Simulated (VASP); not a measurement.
# GaAs (P1) in VASP: a series of runs

Aim: see how the results for GaAs move with the level of theory and the settings. Levels: PBE, r2SCAN. Tasks: single point.

Everything below comes from runs of VASP 6.6.1. Logs are shortened: lines on timing, memory, paths and dates and some standing lists are left out, and cuts for length are marked.

## 1. The cell of the first run

The typed cell holds 16 atoms: a = 6.657 Å, b = 6.657 Å, c = 6.657 Å, α = 90.00°, β = 90.00°, γ = 90.00°.

## 2. Single point, PBE

INCAR reads:

```
PREC = Accurate
ENCUT = 520
EDIFF = 1E-6
ISMEAR = -1
SIGMA = 0.02
LREAL = Auto
LASPH = T
NELM = 80
ALGO = Normal
ISIF = 2
LWAVE = F
LCHARG = F
GGA = PE
NBANDS = 86
```

KPOINTS reads:

```
Automatic mesh
0
Gamma
  2 2 2
```

POSCAR reads:

```
GaAs
1.0
    6.6573374308      0.0000000000      0.0000000000
    0.0000000000      6.6573374308      0.0000000000
    0.0000000000      0.0000000000      6.6573374308
Ga As
8 8
Direct
   -0.0087740783      0.0036462024      0.0067167994
    0.0015509203      0.0002771378      0.4956449984
    0.0011241732      0.4941996758      0.0091913623
    0.0049010585      0.4833178479      0.4972140941
    0.4933176415      0.0003803322     -0.0093001144
    0.5039004009      0.0031769458      0.4939910338
    0.4993089256      0.5028915891      0.0037822929
    0.4977452374      0.4981119005      0.5008961968
    0.2532109898      0.2468851875      0.2524075154
    0.2492194541      0.2489095704      0.7495778984
    0.2516979224      0.7606156444      0.2512249105
    0.2520285350      0.7588832702      0.7503840765
    0.7467225526      0.2532404310      0.2498836836
    0.7421579650      0.2545268311      0.7635935617
    0.7508267460      0.7414291451      0.2426572210
    0.7605812463      0.7485369417      0.7420047506
```

Potentials or basis: VASP PAW PBE potentials, release 64 (Ga_d, As).

Started as:

```
$ cat potpaw_PBE.64/Ga_d/POTCAR potpaw_PBE.64/As/POTCAR > POTCAR
$ mpirun -np 1 vasp_std > vasp.out
```

OUTCAR:

```text
PREC = Accurate
   ENCUT = 520
   EDIFF = 1E-6
   ISMEAR = -1
   LREAL = Auto
   LASPH = T
   NELM = 80
   ISIF = 2
   GGA = PE

 ion  position               nearest neighbor table
   1  0.991  0.004  0.007-  13 2.83  15 2.84  14 2.86  11 2.88   9 2.89  16 2.89
   2  0.002  0.000  0.496-  11 2.82  16 2.84   9 2.85  12 2.87  10 2.88  13 2.90
   3  0.001  0.494  0.009-  15 2.81  13 2.83   9 2.85  14 2.86  10 2.90  11 2.92
   4  0.005  0.483  0.497-   9 2.80  10 2.81  13 2.83  16 2.90  14 2.92
   5  0.493  0.000  0.991-  12 2.78  14 2.81  10 2.82  11 2.85   9 2.88
   6  0.504  0.003  0.494-   9 2.83  13 2.83  11 2.84  12 2.89  10 2.91  16 2.92
   7  0.499  0.503  0.004-  15 2.80  14 2.81  13 2.86   9 2.89  11 2.89  12 2.91  10 2.91
   8  0.498  0.498  0.501-   9 2.86  13 2.86  10 2.87  14 2.89  16 2.90  15 2.90  12 2.91  11 2.92

   9  0.253  0.247  0.252-   4 2.80   6 2.83   2 2.85   3 2.85   8 2.86   5 2.88   7 2.89   1 2.89

  10  0.249  0.249  0.750-   4 2.81   5 2.82   8 2.87   2 2.88   3 2.90   6 2.91   7 2.91
  11  0.252  0.761  0.251-   2 2.82   6 2.84   5 2.85   1 2.88   7 2.89   8 2.92   3 2.92
  12  0.252  0.759  0.750-   5 2.78   2 2.87   6 2.89   8 2.91   7 2.91
  13  0.747  0.253  0.250-   3 2.83   4 2.83   6 2.83   1 2.83   7 2.86   8 2.86   2 2.90
  14  0.742  0.255  0.764-   5 2.81   7 2.81   1 2.86   3 2.86   8 2.89   4 2.92
  15  0.751  0.741  0.243-   7 2.80   3 2.81   1 2.84   8 2.90
  16  0.761  0.749  0.742-   2 2.84   1 2.89   8 2.90   4 2.90   6 2.92

  LATTYP: Found a simple cubic cell.
 ALAT       =     6.6573374308

  Lattice vectors:

 A1 = (   6.6573374308,   0.0000000000,   0.0000000000)
 A2 = (   0.0000000000,   6.6573374308,   0.0000000000)
 A3 = (   0.0000000000,   0.0000000000,   6.6573374308)

Analysis of symmetry for initial positions (statically):
=====================================================================
 Subroutine PRICEL returns:
 Original cell was already a primitive cell.

 Routine SETGRP: Setting up the symmetry group for a
 simple cubic supercell.

 Subroutine GETGRP returns: Found  1 space group operations
 (whereof  1 operations were pure point group operations)
 out of a pool of 48 trial point group operations.

The static configuration has the point symmetry C_1 .

Analysis of symmetry for dynamics (positions and initial velocities):
=====================================================================
 Subroutine PRICEL returns:
 Original cell was already a primitive cell.

 Routine SETGRP: Setting up the symmetry group for a
 simple cubic supercell.

 Subroutine GETGRP returns: Found  1 space group operations
 (whereof  1 operations were pure point group operations)
 out of a pool of 48 trial point group operations.

The dynamic configuration has the point symmetry C_1 .

 Subroutine INISYM returns: Found  1 space group operations
 (whereof  1 operations are pure point group operations),
 and found     1 'primitive' translations

----------------------------------------------------------------------------------------

                                     Primitive cell

  volume of cell :     295.0541

  direct lattice vectors                    reciprocal lattice vectors
     6.657337431  0.000000000  0.000000000     0.150210202  0.000000000  0.000000000
     0.000000000  6.657337431  0.000000000     0.000000000  0.150210202  0.000000000
     0.000000000  0.000000000  6.657337431     0.000000000  0.000000000  0.150210202

  length of vectors
     6.657337431  6.657337431  6.657337431     0.150210202  0.150210202  0.150210202

  position of ions in fractional coordinates (direct lattice)
     0.991225922  0.003646202  0.006716799
     0.001550920  0.000277138  0.495644998
     0.001124173  0.494199676  0.009191362
     0.004901059  0.483317848  0.497214094
     0.493317641  0.000380332  0.990699886
     0.503900401  0.003176946  0.493991034
[... 8 lines left out ...]
     0.750826746  0.741429145  0.242657221
     0.760581246  0.748536942  0.742004751

  ion indices of the primitive-cell ions
   primitive index   ion index
                 1           1
                 2           2
                 3           3
                 4           4
                 5           5
                 6           6
[... 8 lines left out ...]
                15          15
                16          16

----------------------------------------------------------------------------------------

 KPOINTS: Automatic mesh

Automatic generation of k-mesh.
 Grid dimensions read from file:
 generate k-points for:    2    2    2

 Generating k-lattice:

  Cartesian coordinates                     Fractional coordinates (reciprocal lattice)
     0.075105101  0.000000000  0.000000000     0.500000000  0.000000000  0.000000000
     0.000000000  0.075105101  0.000000000     0.000000000  0.500000000  0.000000000
     0.000000000  0.000000000  0.075105101     0.000000000  0.000000000  0.500000000

  Length of vectors
     0.075105101  0.075105101  0.075105101

  Shift w.r.t. Gamma in fractional coordinates (k-lattice)
     0.000000000  0.000000000  0.000000000

 Subroutine IBZKPT returns following result:
 ===========================================

 Found      8 irreducible k-points:

 Following reciprocal coordinates:
            Coordinates               Weight
  0.000000  0.000000  0.000000      1.000000
  0.500000  0.000000  0.000000      1.000000
  0.000000  0.500000  0.000000      1.000000
  0.000000  0.000000  0.500000      1.000000
  0.500000  0.500000  0.000000      1.000000
  0.000000  0.500000  0.500000      1.000000
  0.500000  0.000000  0.500000      1.000000
  0.500000  0.500000  0.500000      1.000000
   k-points           NKPTS =      8   k-points in BZ     NKDIM =      8   number of bands    NBANDS=     86
   number of dos      NEDOS =    301   number of ions     NIONS =     16
   total plane-waves  NPLWV = 125000
   dimension x,y,z NGX =    50 NGY =   50 NGZ =   50
   dimension x,y,z NGXF=   100 NGYF=  100 NGZF=  100
   ions per type =               8   8
   NGX,Y,Z   is equivalent  to a cutoff of  12.49, 12.49, 12.49 a.u.
   NGXF,Y,Z  is equivalent  to a cutoff of  24.97, 24.97, 24.97 a.u.
 SYSTEM =  unknown system
   PREC   = accura    normal or accurate (medium, high low for compatibility)
   ISTART =      0    job   : 0-new  1-cont  2-samecut
   ICHARG =      2    charge: 1-file 2-atom 10-const
   ISPIN  =      1    spin polarized calculation?
   LNONCOLLINEAR =      F non collinear calculations
   LSORBIT =      F    spin-orbit coupling
   LASPH  =      T    aspherical Exc in radial PAW
   ENCUT  =  520.0 eV  38.22 Ry    6.18 a.u.  12.38 12.38 12.38*2*pi/ulx,y,z
   NELM   =     80;   NELMIN=  2; NELMDL= -5     # of ELM steps
   EDIFF  = 0.1E-05   stopping-criterion for ELM
   LREAL  =      T    real-space projection
   EDIFFG = 0.1E-04   stopping-criterion for IOM
   NSW    =      0    number of steps for IOM
   IBRION =     -1    ionic relax: 0-MD 1-quasi-New 2-CG
   NFREE  =      0    steps in history (QN), initial steepest desc. (CG)
   ISIF   =      2    stress and relaxation
   ISYM   =      2    0-nonsym 1-usesym 2-fastsym
   POTIM  = 0.5000    time-step for ionic-motion
   TEBEG  =    0.0;   TEEND  =   0.0 temperature during run
   PSTRESS=    0.0 pullay stress
   NELECT =     144.0000    total number of electrons
   NUPDOWN=      -1.0000    fix difference up-down
   EMIN   =  10.00;   EMAX   =-10.00  energy-range for DOS
   EFERMI =   0.00;   METHOD = LEGACY
   ISMEAR =    -1;   SIGMA  =   0.02  broadening in eV -4-tet -1-fermi 0-gaus
   EFERMI_NEDOS =   21; number of points for ismear=-14 and -15
   IALGO  =     38    algorithm
   IMIX   =      4    mixing-type and parameters
     AMIX     =   0.40;   BMIX     =  1.00
     AMIX_MAG =   1.60;   BMIX_MAG =  1.00
  volume/ion in A,a.u.               =      18.44       124.45
  Fermi-wavevector in a.u.,A,eV,Ry     =   1.288927  2.435719 22.603816  1.661334
  Thomas-Fermi vector in A             =   2.420851
   LORBIT       =      0    0 simple, 1 ext, 2 COOP (PROOUT), +10 PAW based schemes
   GGA     = PE    functional components
   LHFCALC =     F    Hartree Fock is set to
   AEXX    =    0.0000 exact exchange contribution
   IVDW    =     0    specifies the selected vdW correction
   LEPSILON=     F    determine dielectric tensor
   LRPA    =     F    only Hartree local field effects (RPA)
 non-spin polarized calculation
  energy-cutoff  :      520.00
  volume of cell :      295.05
 maximum number of plane-waves:      8025
 NGX is ok and might be reduce to    50
   NGX = 25   NGY = 25   NGZ = 25

 number of electron     144.0000008 magnetization

 Free energy of the ion-electron system (eV)
  ---------------------------------------------------
  ext. energy  EPLUGINS =         0.00000000
  ---------------------------------------------------
  free energy    TOTEN  =       -58.37780830 eV

  energy without entropy =      -58.35075235  energy(sigma->0) =      -58.36428033

 E-fermi :   6.2450     XC(G=0): -11.0152

 val. band max:        6.2435985757   @ k =   0.5000   0.0000   0.0000
 cond. band min:       6.2573319145   @ k =   0.5000   0.0000   0.0000
 fundamental gap:      0.0137333388
 Fermi energy:         6.2449990986

 k-point     1 :       0.0000    0.0000    0.0000
  band No.  band energies     occupation
      1      -8.7040      2.00000
      2      -8.7037      2.00000
      3      -8.7030      2.00000
      4      -8.6258      2.00000
      5      -8.6235      2.00000
      6      -8.6230      2.00000
[... 76 lines left out ...]
     83       8.9663      0.00000
     84       9.5259      0.00000

 k-point     2 :       0.5000    0.0000    0.0000
  band No.  band energies     occupation
      1      -8.6673      2.00000
      2      -8.6594      2.00000
      3      -8.6438      2.00000
      4      -8.6419      2.00000
      5      -8.6348      2.00000
      6      -8.6324      2.00000
[... 511 lines left out ...]
     83       8.3133      0.00000
     84       8.3401      0.00000

 k-point     8 :       0.5000    0.5000    0.5000
  band No.  band energies     occupation
      1      -8.6164      2.00000
      2      -8.6111      2.00000
      3      -8.6066      2.00000
      4      -8.6029      2.00000
      5      -8.6002      2.00000
      6      -8.5984      2.00000
[... 76 lines left out ...]
     83      10.2850      0.00000
     84      10.3269      0.00000
 [bands above 84 left out]

------------------------ aborting loop because EDIFF is reached ----------------------------------------

  FORCE on cell =-STRESS in cart. coord.  units (eV):
  Direction    XX          YY          ZZ          XY          YZ          ZX
  --------------------------------------------------------------------------------------
  -------------------------------------------------------------------------------------
  Total        3.7498798      3.7894802      4.6915174     -0.0372413     -0.2005413      0.0710173
  in kB       20.3622715     20.5773059     25.4754697     -0.2022244     -1.0889621      0.3856317
  external PRESSURE =      22.1383490 kB  Pullay stress =       0.0000000 kB

 VOLUME and BASIS-vectors are now :
 -----------------------------------------------------------------------------
  energy-cutoff  :      520.00
  volume of cell :      295.05
      direct lattice vectors                 reciprocal lattice vectors
     6.657337431  0.000000000  0.000000000     0.150210202  0.000000000  0.000000000
     0.000000000  6.657337431  0.000000000     0.000000000  0.150210202  0.000000000
     0.000000000  0.000000000  6.657337431     0.000000000  0.000000000  0.150210202

 POSITION                                       TOTAL-FORCE (eV/Angst)
 -----------------------------------------------------------------------------------
      6.59893      0.02427      0.04472         0.051884      0.035500     -0.039409
      0.01032      0.00184      3.29968        -0.095396      0.047069      0.044967
      0.00748      3.29005      0.06119         0.183782      0.031644     -0.100157
      0.03263      3.21761      3.31012        -0.046583      0.105301      0.036312
      3.28418      0.00253      6.59542         0.088296      0.035828      0.151666
      3.35464      0.02115      3.28866         0.114567      0.021391     -0.005930
[... 8 lines left out ...]
      4.99851      4.93594      1.61545        -0.127564      0.145123     -0.017870
      5.06345      4.98326      4.93978        -0.031026      0.034564     -0.004193
 -----------------------------------------------------------------------------------
    total drift:                               -0.001118     -0.003402      0.010611

  FREE ENERGIE OF THE ION-ELECTRON SYSTEM (eV)
  ---------------------------------------------------
  free  energy   TOTEN  =       -58.3778082989 eV

  energy  without entropy=      -58.3507523526  energy(sigma->0) =      -58.36428033
```

It took 2.5 min on 1 thread of Intel Xeon 6975P-C (Granite Rapids), shared host; peak memory 0.41 GiB.

What came out:

| Item | Value |
| --- | --- |
| Free energy | -58.3778 eV |
| Pressure | 2.2 GPa |
| Largest force | 0.327 eV/Å |
| Band gap on the k mesh | zero (band 72 reaches 7.50 eV, above the bottom of band 73 at 6.24 eV) |

Forces on the atoms (eV/Å):
```
Ga   0.052  0.035 -0.039
Ga  -0.095  0.047  0.045
Ga   0.184  0.032 -0.100
Ga  -0.047  0.105  0.036
Ga   0.088  0.036  0.152
Ga   0.115  0.021 -0.006
Ga  -0.137 -0.026 -0.009
Ga  -0.010  0.036  0.006
As   0.103  0.092 -0.296
As  -0.074  0.050  0.113
As  -0.001 -0.119 -0.035
As   0.028 -0.132  0.084
As  -0.049 -0.245  0.143
As   0.002 -0.113 -0.070
As  -0.128  0.145 -0.018
As  -0.031  0.035 -0.004
```

Stress tensor (GPa, compression positive):
```
 2.04 -0.02  0.04
-0.02  2.06 -0.11
 0.04 -0.11  2.55
```

Levels at points of the mesh, in eV from the Fermi level:
```tsv
k point	band 69	band 70	band 71	band 72	band 73	band 74	band 75	band 76
(0.00, 0.00, 0.00)	-0.64	-0.59	-0.56	1.25	1.26	1.27	1.27	1.30
(0.50, 0.00, 0.00)	-0.75	-0.67	-0.03	-0.02	0.00	0.01	0.61	0.63
(0.00, 0.50, 0.00)	-0.75	-0.70	-0.06	-0.05	0.02	0.05	0.56	0.69
(0.00, 0.00, 0.50)	-0.74	-0.68	-0.05	-0.04	0.02	0.03	0.56	0.67
(0.50, 0.50, 0.00)	-0.99	-0.98	-0.86	-0.83	0.55	0.60	0.68	0.73
(0.00, 0.50, 0.50)	-0.95	-0.94	-0.91	-0.89	0.50	0.58	0.65	0.68
(0.50, 0.00, 0.50)	-1.00	-0.94	-0.90	-0.86	0.53	0.63	0.64	0.69
(0.50, 0.50, 0.50)	-2.84	-2.82	-2.79	-2.74	1.43	1.49	1.50	1.51
```

Caveat: the k points lie up to 0.47 Å⁻¹ apart.

## 3. Single point, r2SCAN

POSCAR reads:

```
GaAs
1.0
    6.6573374308      0.0000000000      0.0000000000
    0.0000000000      6.6573374308      0.0000000000
    0.0000000000      0.0000000000      6.6573374308
Ga As
8 8
Direct
   -0.0098154856     -0.0041238709      0.0033292589
    0.0014639486     -0.0076490039      0.4936144569
    0.0089412623      0.5029829169     -0.0016595223
    0.0031481054      0.5026060395      0.4913677629
    0.4945052034     -0.0095623815      0.0053540924
    0.4966740885      0.0022171026      0.5014148726
    0.4974778632      0.4998963977     -0.0014705579
    0.5009737053      0.5022936023      0.5060680843
    0.2491635759      0.2554788634      0.2512629136
    0.2423099350      0.2480685435      0.7450125597
    0.2551290238      0.7530455009      0.2493873891
    0.2517222564      0.7405948776      0.7537980540
    0.7424348024      0.2540903203      0.2486488055
    0.7579776528      0.2565672865      0.7546769339
    0.7509981358      0.7485980772      0.2473612037
    0.7564358953      0.7541088389      0.7516957120
```

INCAR.step1 reads:

```
PREC     = Accurate       # precision mode
ENCUT    = 520            # plane-wave cutoff, eV
ISMEAR   = -1             # smearing method
SIGMA    = 0.086          # smearing width, eV
LREAL    = Auto         
LASPH    = True           # aspherical terms in the spheres
NELM     = 60             # most SCF steps
NBANDS   = 86             # bands
GGA      = PE             # functional
ALGO     = Normal         # electronic algorithm
EDIFF    = 1E-4           # SCF threshold, eV
LWAVE    = True           # write WAVECAR
LCHARG   = False          # write CHGCAR
```

INCAR.step2 reads:

```
PREC     = Accurate       # precision mode
ENCUT    = 520            # plane-wave cutoff, eV
EDIFF    = 1E-6           # SCF threshold, eV
ISMEAR   = -1             # smearing method
SIGMA    = 0.086          # smearing width, eV
LREAL    = Auto         
LASPH    = True           # aspherical terms in the spheres
NELM     = 60             # most SCF steps
ALGO     = Normal         # electronic algorithm
ISIF     = 2              # what is computed and relaxed
LWAVE    = False          # write WAVECAR
LCHARG   = False          # write CHGCAR
METAGGA  = R2SCAN         # meta-GGA
LMIXTAU  = True         
NBANDS   = 86             # bands
ISTART   = 1
```

KPOINTS is that of step 2.

Potentials or basis: VASP PAW PBE potentials, release 64 (Ga_d, As).

Started as:

```
$ cat potpaw_PBE.64/Ga_d/POTCAR potpaw_PBE.64/As/POTCAR > POTCAR
$ cp INCAR.step1 INCAR
$ mpirun -np 1 vasp_std > vasp.out
$ cp INCAR.step2 INCAR
$ mpirun -np 1 vasp_std > vasp.out
```

Run time: 6.1 min. Hardware: 1 thread of Intel Xeon 6975P-C (Granite Rapids), shared host; peak memory 0.42 GiB.

Results (log left out):

```
Free energy            : -205.0529 eV
Pressure               : 0.2 GPa
Largest force          : 0.222 eV/Å
Band gap on the k mesh : zero (band 72 reaches 7.35 eV, above the bottom of band 73 at 6.05 eV)
```

Forces on the atoms (eV/Å):
```
Ga   0.113  0.127 -0.017
Ga  -0.028  0.057  0.046
Ga  -0.080 -0.034  0.053
Ga  -0.075 -0.044  0.020
Ga  -0.030  0.146 -0.127
Ga   0.097  0.014  0.073
Ga   0.114 -0.094  0.023
Ga   0.032  0.016 -0.013
As  -0.109  0.077 -0.151
As   0.092 -0.193  0.060
As  -0.052  0.040  0.088
As  -0.013 -0.010 -0.023
As   0.032 -0.050  0.055
As  -0.082  0.090 -0.010
As   0.046 -0.192  0.020
As  -0.057  0.051 -0.097
```

Stress tensor (GPa, compression positive):
```
 0.15  0.00  0.00
 0.00  0.16 -0.05
 0.00 -0.05  0.24
```

Levels at points of the mesh, in eV from the Fermi level:
```csv
k point,band 69,band 70,band 71,band 72,band 73,band 74,band 75,band 76
"(0.00, 0.00, 0.00)",-0.48,-0.47,-0.43,1.30,1.31,1.31,1.32,1.34
"(0.50, 0.00, 0.00)",-0.77,-0.68,-0.08,-0.06,0.01,0.01,0.86,0.95
"(0.00, 0.50, 0.00)",-0.81,-0.68,-0.11,-0.11,0.04,0.05,0.83,0.98
"(0.00, 0.00, 0.50)",-0.74,-0.66,-0.07,-0.06,0.00,0.01,0.87,0.93
"(0.50, 0.50, 0.00)",-0.92,-0.87,-0.84,-0.81,0.53,0.63,0.67,0.75
"(0.00, 0.50, 0.50)",-0.93,-0.86,-0.85,-0.79,0.55,0.62,0.69,0.76
"(0.50, 0.00, 0.50)",-0.93,-0.87,-0.84,-0.78,0.59,0.61,0.64,0.77
"(0.50, 0.50, 0.50)",-2.95,-2.93,-2.90,-2.76,1.62,1.65,1.67,1.69
```

Caveat: the k points lie up to 0.47 Å⁻¹ apart; the PAW data sets were made with another functional, which shifts forces and pressure a little.
